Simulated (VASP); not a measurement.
# Ru (P-3m1) in VASP: further runs, part 2 of 2

VASP 6.6.1. Earlier steps stand in the parts before.

## Step 4: Single point, PBE (atoms displaced along a vibrational mode)

The input, INCAR:

```
SYSTEM = Ru
PREC = Accurate
ENCUT = 520
EDIFF = 1E-6
ISMEAR = 0
SIGMA = 0.15
LREAL = .False.
LASPH = .True.
NELM = 60
ALGO = Fast
ISIF = 2
LWAVE = .False.
LCHARG = .False.
GGA = PE
NBANDS = 21
```

The input, KPOINTS:

```
regular mesh
0
Gamma
  24 24 14
  0 0 0
```

The input, POSCAR:

```
Ru
1.0
    2.7200250909      0.0000000000      0.0000000000
   -1.3600125454      2.3556108276      0.0000000000
    0.0000000000      0.0000000000      4.2967694965
Ru
2
Direct
    0.3333333333      0.6666666667      0.2267267013
    0.6666666667      0.3333333333      0.7732732987
```

Potentials or basis: VASP PAW PBE potentials, release 64 (Ru_pv).

Run with:

```bash
$ cat potpaw_PBE.64/Ru_pv/POTCAR > POTCAR
$ mpirun -np 1 vasp_std > vasp.out
```

OUTCAR:

```text
SYSTEM = Ru
   PREC = Accurate
   ENCUT = 520
   EDIFF = 1E-6
   ISMEAR = 0
   LREAL = .False.
   LASPH = .True.
   NELM = 60
   ISIF = 2
   GGA = PE

 ion  position               nearest neighbor table
   1  0.333  0.667  0.227-   2 2.50   2 2.50   2 2.50   2 2.83   2 2.83   2 2.83
   2  0.667  0.333  0.773-   1 2.50   1 2.50   1 2.50   1 2.83   1 2.83   1 2.83

  LATTYP: Found a hexagonal cell.
 ALAT       =     2.7200250909
 C/A-ratio  =     1.5796800959

  Lattice vectors:

 A1 = (   2.7200250909,   0.0000000000,   0.0000000000)
 A2 = (  -1.3600125454,   2.3556108276,   0.0000000000)
[... 190 lines left out ...]
      5     -29.9324      2.00000
      6     -29.8681      2.00000
[... 565 lines left out ...]
     20      25.3263      0.00000
     21      25.4400      0.00000

 [... further k-points ...]
[... 5 lines left out ...]
  --------------------------------------------------------------------------------------
  -------------------------------------------------------------------------------------
  Total        0.7017409      0.7017409      2.3174799      0.0000000     -0.0000000      0.0000000
  in kB       40.8384163     40.8384163    134.8677293      0.0000000     -0.0000000      0.0000000
  external PRESSURE =      72.1815206 kB  Pullay stress =       0.0000000 kB

 VOLUME and BASIS-vectors are now :
 -----------------------------------------------------------------------------
  energy-cutoff  :      520.00
  volume of cell :       27.53
      direct lattice vectors                 reciprocal lattice vectors
     2.720025091  0.000000000  0.000000000     0.367643667  0.212259170  0.000000000
    -1.360012545  2.355610828  0.000000000     0.000000000  0.424518341  0.000000000
     0.000000000  0.000000000  4.296769496     0.000000000  0.000000000  0.232732987

 POSITION                                       TOTAL-FORCE (eV/Angst)
 -----------------------------------------------------------------------------------
     -0.00000      1.57041      0.97419        -0.000000      0.000000      2.630756
      1.36001      0.78520      3.32258         0.000000      0.000000     -2.630756
 -----------------------------------------------------------------------------------
    total drift:                                0.000000     -0.000000     -0.000000

  FREE ENERGIE OF THE ION-ELECTRON SYSTEM (eV)
  ---------------------------------------------------
  free  energy   TOTEN  =       -18.2277194319 eV

  energy  without entropy=      -18.2063502449  energy(sigma->0) =      -18.21703484
```

OSZICAR:

```text
N       E                     dE             d eps       ncg     rms          rms(c)
DAV:   1     0.288282077492E+03    0.28828E+03   -0.17566E+04 32640   0.148E+03
DAV:   2    -0.136734312724E+02   -0.30196E+03   -0.29273E+03 33415   0.444E+02
DAV:   3    -0.194971560245E+02   -0.58237E+01   -0.57895E+01 38137   0.693E+01
DAV:   4    -0.195408290779E+02   -0.43673E-01   -0.43614E-01 40906   0.573E+00
DAV:   5    -0.195413826160E+02   -0.55354E-03   -0.54998E-03 37212   0.580E-01    0.181E+01
RMM:   6    -0.183186122132E+02    0.12228E+01   -0.26393E+00 33328   0.136E+01    0.513E+00
RMM:   7    -0.182342619694E+02    0.84350E-01   -0.39104E-01 35538   0.463E+00    0.109E+00
RMM:   8    -0.182284020449E+02    0.58599E-02   -0.23266E-02 36977   0.142E+00    0.523E-01
RMM:   9    -0.182276970950E+02    0.70495E-03   -0.26358E-03 37176   0.472E-01    0.734E-02
RMM:  10    -0.182277178368E+02   -0.20742E-04   -0.45770E-04 37896   0.205E-01    0.201E-02
RMM:  11    -0.182277210850E+02   -0.32482E-05   -0.81474E-05 39804   0.731E-02    0.463E-03
RMM:  12    -0.182277197215E+02    0.13635E-05   -0.12146E-05 40409   0.285E-02    0.269E-03
RMM:  13    -0.182277194319E+02    0.28960E-06   -0.21856E-06 28166   0.121E-02
   1 F= -.18227719E+02 E0= -.18217035E+02  d E =-.213692E-01
```

Wall time 3.5 min (1 thread of Intel Xeon Platinum 8488C (Sapphire Rapids), shared host); peak memory 0.42 GiB.

Results:

```yaml
Free_energy: -18.2277 eV
Pressure: 7.2 GPa
Largest_force: 2.631 eV/Å
Band_gap_on_the_k_mesh: zero (bands 14 and 15 overlap by 2.72 eV)
```

Forces on the atoms (eV/Å):
```
Ru   0.000  0.000  2.631
Ru   0.000  0.000 -2.631
```

Levels at points of the mesh, in eV from the Fermi level:
```
           k point  band 12  band 13  band 14  band 15  band 16  band 17
(0.00, 0.00, 0.00)    -2.41    -2.37    -1.09    -1.09     1.25     1.25
(0.50, 0.00, 0.00)    -1.79    -1.45     1.25     1.60     2.04     3.93
(0.00, 0.00, 0.50)    -2.93    -2.93    -1.79     0.17     0.17     0.96
(0.50, 0.00, 0.50)    -0.30     0.24     0.53     1.40     1.71     2.71
```

Caveat: the cell differs from its parent crystal (atoms displaced along a vibrational mode); the stress differs along the axes, from 4 to 13 GPa; forces of over 1 eV/Å act on the atoms, so gaps and moduli don't describe the material at rest.

## Step 5: Single point, PBE (atoms displaced along a vibrational mode)

The input, INCAR:

```
  PREC = Accurate
  ENCUT = 520
  EDIFF = 1E-7
  ISMEAR = 0
  SIGMA = 0.15
  LREAL = False
  LASPH = True
  NELM = 60
  ALGO = Fast
  ISIF = 2
  LWAVE = False
  LCHARG = False
  GGA = PE
  NBANDS = 21
```

The input, KPOINTS:

```
regular mesh
0
Gamma
  24 24 14
```

The input, POSCAR:

```
Ru
1.0
    2.7200250909      0.0000000000      0.0000000000
   -1.3600125454      2.3556108276      0.0000000000
    0.0000000000      0.0000000000      4.2967694965
Ru
2
Direct
    0.3333333333      0.6666666667      0.2907282728
    0.6666666667      0.3333333333      0.7092717272
```

Potentials or basis: VASP PAW PBE potentials, release 64 (Ru_pv).

Run with:

```bash
$ cat potpaw_PBE.64/Ru_pv/POTCAR > POTCAR
$ mpirun -np 1 vasp_std > vasp.out
```

OUTCAR:

```text
PREC = Accurate
   ENCUT = 520
   EDIFF = 1E-7
   ISMEAR = 0
   LREAL = False
   LASPH = True
   NELM = 60
   ISIF = 2
   GGA = PE

 ion  position               nearest neighbor table
   1  0.333  0.667  0.291-   2 2.39   2 2.39   2 2.39   2 2.95   2 2.95   2 2.95
   2  0.667  0.333  0.709-   1 2.39   1 2.39   1 2.39   1 2.95   1 2.95   1 2.95

  LATTYP: Found a hexagonal cell.
 ALAT       =     2.7200250909
 C/A-ratio  =     1.5796800959

  Lattice vectors:

 A1 = (   2.7200250909,   0.0000000000,   0.0000000000)
 A2 = (  -1.3600125454,   2.3556108276,   0.0000000000)
 A3 = (   0.0000000000,   0.0000000000,   4.2967694965)

Analysis of symmetry for initial positions (statically):
=====================================================================
 Subroutine PRICEL returns:
 Original cell was already a primitive cell.

 Routine SETGRP: Setting up the symmetry group for a
 hexagonal supercell.

 Subroutine GETGRP returns: Found 12 space group operations
 (whereof 12 operations were pure point group operations)
 out of a pool of 24 trial point group operations.

The static configuration has the point symmetry D_3d.

Analysis of symmetry for dynamics (positions and initial velocities):
=====================================================================
 Subroutine PRICEL returns:
 Original cell was already a primitive cell.

 Routine SETGRP: Setting up the symmetry group for a
 hexagonal supercell.

 Subroutine GETGRP returns: Found 12 space group operations
 (whereof 12 operations were pure point group operations)
 out of a pool of 24 trial point group operations.

The dynamic configuration has the point symmetry D_3d.

 Subroutine INISYM returns: Found 12 space group operations
 (whereof 12 operations are pure point group operations),
 and found     1 'primitive' translations

----------------------------------------------------------------------------------------

                                     Primitive cell

  volume of cell :      27.5308

  direct lattice vectors                    reciprocal lattice vectors
     2.720025091  0.000000000  0.000000000     0.367643667  0.212259170  0.000000000
    -1.360012545  2.355610828  0.000000000     0.000000000  0.424518341  0.000000000
     0.000000000  0.000000000  4.296769496     0.000000000  0.000000000  0.232732987

  length of vectors
     2.720025091  2.720025091  4.296769496     0.424518341  0.424518341  0.232732987

  position of ions in fractional coordinates (direct lattice)
     0.333333333  0.666666667  0.290728273
     0.666666667  0.333333333  0.709271727

  ion indices of the primitive-cell ions
   primitive index   ion index
                 1           1
                 2           2

----------------------------------------------------------------------------------------

 KPOINTS: regular mesh

Automatic generation of k-mesh.
 Grid dimensions read from file:
 generate k-points for:   24   24   14

 Generating k-lattice:

  Cartesian coordinates                     Fractional coordinates (reciprocal lattice)
     0.015318486  0.008844132  0.000000000     0.041666667 -0.000000000  0.000000000
     0.000000000  0.017688264  0.000000000     0.000000000  0.041666667  0.000000000
     0.000000000  0.000000000  0.016623785     0.000000000  0.000000000  0.071428571

  Length of vectors
     0.017688264  0.017688264  0.016623785

  Shift w.r.t. Gamma in fractional coordinates (k-lattice)
     0.000000000  0.000000000  0.000000000

 Subroutine IBZKPT returns following result:
 ===========================================

 Found    776 irreducible k-points:

 Following reciprocal coordinates:
            Coordinates               Weight
  0.000000  0.000000  0.000000      1.000000
  0.041667  0.000000  0.000000      6.000000
  0.083333  0.000000  0.000000      6.000000
  0.125000 -0.000000  0.000000      6.000000
  0.166667  0.000000  0.000000      6.000000
  0.208333  0.000000  0.000000      6.000000
[... 16 lines left out ...]
  0.416667  0.041667  0.000000     12.000000
  0.458333  0.041667  0.000000     12.000000
 [... further k-points ...]
   k-points           NKPTS =    776   k-points in BZ     NKDIM =    776   number of bands    NBANDS=     21
   number of dos      NEDOS =    301   number of ions     NIONS =      2
   total plane-waves  NPLWV =  12800
   dimension x,y,z NGX =    20 NGY =   20 NGZ =   32
   dimension x,y,z NGXF=    40 NGYF=   40 NGZF=   64
   ions per type =               2
   NGX,Y,Z   is equivalent  to a cutoff of  12.22, 12.22, 12.38 a.u.
   NGXF,Y,Z  is equivalent  to a cutoff of  24.45, 24.45, 24.76 a.u.
 SYSTEM =  unknown system
   PREC   = accura    normal or accurate (medium, high low for compatibility)
   ISTART =      0    job   : 0-new  1-cont  2-samecut
   ICHARG =      2    charge: 1-file 2-atom 10-const
   ISPIN  =      1    spin polarized calculation?
   LNONCOLLINEAR =      F non collinear calculations
   LSORBIT =      F    spin-orbit coupling
   LASPH  =      T    aspherical Exc in radial PAW
   ENCUT  =  520.0 eV  38.22 Ry    6.18 a.u.   5.06  5.06  7.99*2*pi/ulx,y,z
   NELM   =     60;   NELMIN=  2; NELMDL= -5     # of ELM steps
   EDIFF  = 0.1E-06   stopping-criterion for ELM
   LREAL  =      F    real-space projection
   EDIFFG = 0.1E-05   stopping-criterion for IOM
   NSW    =      0    number of steps for IOM
   IBRION =     -1    ionic relax: 0-MD 1-quasi-New 2-CG
   NFREE  =      0    steps in history (QN), initial steepest desc. (CG)
   ISIF   =      2    stress and relaxation
   ISYM   =      2    0-nonsym 1-usesym 2-fastsym
   POTIM  = 0.5000    time-step for ionic-motion
   TEBEG  =    0.0;   TEEND  =   0.0 temperature during run
   PSTRESS=    0.0 pullay stress
   NELECT =      28.0000    total number of electrons
   NUPDOWN=      -1.0000    fix difference up-down
   EMIN   =  10.00;   EMAX   =-10.00  energy-range for DOS
   EFERMI =   0.00;   METHOD = LEGACY
   ISMEAR =     0;   SIGMA  =   0.15  broadening in eV -4-tet -1-fermi 0-gaus
   EFERMI_NEDOS =   21; number of points for ismear=-14 and -15
   IALGO  =     68    algorithm
   IMIX   =      4    mixing-type and parameters
     AMIX     =   0.40;   BMIX     =  1.00
     AMIX_MAG =   1.60;   BMIX_MAG =  1.00
  volume/ion in A,a.u.               =      13.77        92.89
  Fermi-wavevector in a.u.,A,eV,Ry     =   1.646347  3.111144 36.878020  2.710458
  Thomas-Fermi vector in A             =   2.735990
   LORBIT       =      0    0 simple, 1 ext, 2 COOP (PROOUT), +10 PAW based schemes
   GGA     = PE    functional components
   LHFCALC =     F    Hartree Fock is set to
   AEXX    =    0.0000 exact exchange contribution
   IVDW    =     0    specifies the selected vdW correction
   LEPSILON=     F    determine dielectric tensor
   LRPA    =     F    only Hartree local field effects (RPA)
 non-spin polarized calculation
 RMM-DIIS sequential band-by-band and
 Gauss-broadening in eV      SIGMA  =   0.15
  energy-cutoff  :      520.00
  volume of cell :       27.53
 maximum number of plane-waves:       762
   NGX = 11   NGY = 11   NGZ = 15

 number of electron      28.0000000 magnetization

 Free energy of the ion-electron system (eV)
  ---------------------------------------------------
  ext. energy  EPLUGINS =         0.00000000
  ---------------------------------------------------
  free energy    TOTEN  =       -17.62274236 eV

  energy without entropy =      -17.59700089  energy(sigma->0) =      -17.60987162

 E-fermi :  12.7608     XC(G=0): -13.9495

 val. band max:       12.7598491686   @ k =   0.2917   0.2083   0.2857
 cond. band min:      12.7617932046   @ k =  -0.1250   0.4167   0.2143
 fundamental gap:      0.0019440360
 Fermi energy:        12.7608261680

 k-point     1 :       0.0000    0.0000    0.0000
  band No.  band energies     occupation
      1     -31.2257      2.00000
      2     -30.2178      2.00000
      3     -30.2178      2.00000
      4     -29.8852      2.00000
      5     -29.8852      2.00000
      6     -29.7773      2.00000
[... 13 lines left out ...]
     20      23.1246      0.00000
     21      23.1265      0.00000

 k-point     2 :       0.0417    0.0000    0.0000
  band No.  band energies     occupation
      1     -31.2209      2.00000
      2     -30.2359      2.00000
      3     -30.2228      2.00000
      4     -29.8963      2.00000
      5     -29.8861      2.00000
      6     -29.7751      2.00000
[... 520 lines left out ...]
 k-point    24 :       0.4583    0.0417    0.0000
  band No.  band energies     occupation
      1     -31.0857      2.00000
      2     -31.0113      2.00000
      3     -30.4912      2.00000
      4     -30.2353      2.00000
      5     -30.0056      2.00000
      6     -29.9673      2.00000
[... 13 lines left out ...]
     20      24.9383      0.00000
     21      25.4950      0.00000

 [... further k-points ...]
[... 5 lines left out ...]
  --------------------------------------------------------------------------------------
  -------------------------------------------------------------------------------------
  Total        2.2941668      2.2941668      7.1354306      0.0000000      0.0000000     -0.0000000
  in kB      133.5110056    133.5110056    415.2525032      0.0000000      0.0000000     -0.0000000
  external PRESSURE =     227.4248381 kB  Pullay stress =       0.0000000 kB

 VOLUME and BASIS-vectors are now :
 -----------------------------------------------------------------------------
  energy-cutoff  :      520.00
  volume of cell :       27.53
      direct lattice vectors                 reciprocal lattice vectors
     2.720025091  0.000000000  0.000000000     0.367643667  0.212259170  0.000000000
    -1.360012545  2.355610828  0.000000000     0.000000000  0.424518341  0.000000000
     0.000000000  0.000000000  4.296769496     0.000000000  0.000000000  0.232732987

 POSITION                                       TOTAL-FORCE (eV/Angst)
 -----------------------------------------------------------------------------------
     -0.00000      1.57041      1.24919        -0.000000     -0.000000     -5.624644
      1.36001      0.78520      3.04758         0.000000      0.000000      5.624644
 -----------------------------------------------------------------------------------
    total drift:                                0.000000     -0.000000     -0.000000

  FREE ENERGIE OF THE ION-ELECTRON SYSTEM (eV)
  ---------------------------------------------------
  free  energy   TOTEN  =       -17.6227423597 eV

  energy  without entropy=      -17.5970008878  energy(sigma->0) =      -17.60987162
```

stdout:

```text
POSCAR found type information on POSCAR Ru
 POSCAR found :  1 types and       2 ions
 scaLAPACK will be used
 LDA part: xc-table for (Slater+PW92), standard interpolation
 POSCAR, INCAR and KPOINTS ok, starting setup
 FFT: planning ... GRIDC
 FFT: planning ... GRID_SOFT
 FFT: planning ... GRID
 WAVECAR not read
 entering main loop
WARNING in EDDRMM: call to ZHEGV failed, returncode =   8  4     20
WARNING in EDDRMM: call to ZHEGV failed, returncode =   8  4     19
WARNING in EDDRMM: call to ZHEGV failed, returncode =   6  3     20
WARNING in EDDRMM: call to ZHEGV failed, returncode =   8  4     20
WARNING in EDDRMM: call to ZHEGV failed, returncode =   8  4     20
WARNING in EDDRMM: call to ZHEGV failed, returncode =   8  4     20
WARNING in EDDRMM: call to ZHEGV failed, returncode =   6  3     20
```

Run time: 6.8 min. Hardware: 1 thread of Oxide Virtual Turin-like, shared host; peak memory 0.39 GiB.

Results:

* Free energy: -17.6227 eV
* Pressure: 22.7 GPa
* Largest force: 5.625 eV/Å
* Band gap on the k mesh: zero (bands 14 and 15 overlap by 2.42 eV)

Forces on the atoms (eV/Å):
```
Ru   0.000  0.000 -5.625
Ru   0.000  0.000  5.625
```

Levels at points of the mesh, in eV from the Fermi level:
| k point | band 10 | band 11 | band 12 | band 13 | band 14 | band 15 | band 16 | band 17 | band 18 | band 19 |
| --- | --- | --- | --- | --- | --- | --- | --- | --- | --- | --- |
| (0.00, 0.00, 0.00) | -3.23 | -3.13 | -3.13 | -2.38 | -0.81 | -0.81 | 1.48 | 1.48 | 2.00 | 8.48 |
| (0.50, 0.00, 0.00) | -3.60 | -1.98 | -1.83 | -1.32 | 1.01 | 1.38 | 2.25 | 3.85 | 6.05 | 9.21 |
| (0.00, 0.00, 0.50) | -3.42 | -3.42 | -3.40 | -3.40 | -1.01 | 0.04 | 0.04 | 1.35 | 1.35 | 10.36 |
| (0.50, 0.00, 0.50) | -3.46 | -2.77 | 0.03 | 0.11 | 0.52 | 1.11 | 1.76 | 2.21 | 4.21 | 8.97 |

Caveat: the cell differs from its parent crystal (atoms displaced along a vibrational mode); the stress differs along the axes, from 13 to 42 GPa; forces of over 1 eV/Å act on the atoms, so gaps and moduli don't describe the material at rest.

## Step 6: The runs side by side

| cell | further INCAR settings | gap on the mesh (eV) | pressure (GPa) | largest force (eV/Å) |
| --- | --- | --- | --- | --- |
| as given, atomic positions A | ALGO = Fast; EDIFF = 1e-06; NBANDS = 21 | none | 30.0 | 6.95 |
| as given, atomic positions B | ALGO = Fast; EDIFF = 1e-07; NBANDS = 21 | none | 16.6 | 4.50 |
| as given, atomic positions C | ALGO = Fast; EDIFF = 1e-06; NBANDS = 21 | none | 7.2 | 2.63 |
| as given, atomic positions D | ALGO = Fast; EDIFF = 1e-07; NBANDS = 21 | none | 22.7 | 5.62 |

Alike in all rows: task single point; level PBE; potentials or basis VASP PAW PBE potentials, release 64 (Ru_pv); no spin polarisation; k mesh 24 × 24 × 14; cutoff (eV) 520; smearing gaussian 0.15 eV.

Caveats: forces of over 1 eV/Å act on the atoms, so gaps and moduli don't describe the material at rest; the stress differs along the axes, from 18 to 54 GPa (at least some runs); the stress differs along the axes, from 9 to 31 GPa (at least some runs); the stress differs along the axes, from 4 to 13 GPa (at least some runs); the stress differs along the axes, from 13 to 42 GPa (at least some runs).

Absolute energies hang on the potentials; compare differences alone.
